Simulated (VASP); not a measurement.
Input of a VASP 6.6.1 run:

File INCAR:

```
PREC = Accurate
ENCUT = 690
EDIFF = 1E-6
ISMEAR = 0
SIGMA = 0.05
LREAL = False
LASPH = True
NELM = 200
ALGO = Normal
ISIF = 2
LWAVE = False
LCHARG = False
ISPIN = 2
MAGMOM = 2.96 0
LORBIT = 11
LMAXMIX = 4
GGA = PE
NBANDS = 26
GGA_COMPAT = False
```

The input KPOINTS:

```
regular mesh
0
Gamma
  10 10 10
```

The input POSCAR:

```
FeBi
1.0
    0.0000000000      2.8315892879      2.8315892879
    2.8315892879      0.0000000000      2.8315892879
    2.8315892879      2.8315892879      0.0000000000
Fe Bi
1 1
Direct
    0.5000000000      0.5000000000      0.5000000000
    0.0000000000      0.0000000000      0.0000000000
```

Potentials or basis: VASP PAW PBE potentials, release 64 (Fe_sv, Bi_d).

Command:

```bash
$ cat potpaw_PBE.64/Fe_sv/POTCAR potpaw_PBE.64/Bi_d/POTCAR > POTCAR
$ mpirun -np 1 vasp_std > vasp.out
```

**Question.** Estimate the pressure.

**Answer.** -2.7 GPa.

**Question.** Predict the site moments.

**Answer.** Fe +2.59; Bi -0.07 μB.

**Question.** What does it give for the net moment?

**Answer.** 2.75 μB per cell.

Time and hardware: the PBE single point behind this (2 atoms in its input) took 2.4 min of wall time on one MPI rank of Intel Xeon Platinum 8488C (Sapphire Rapids). The host was shared with other jobs, which can slow a run.
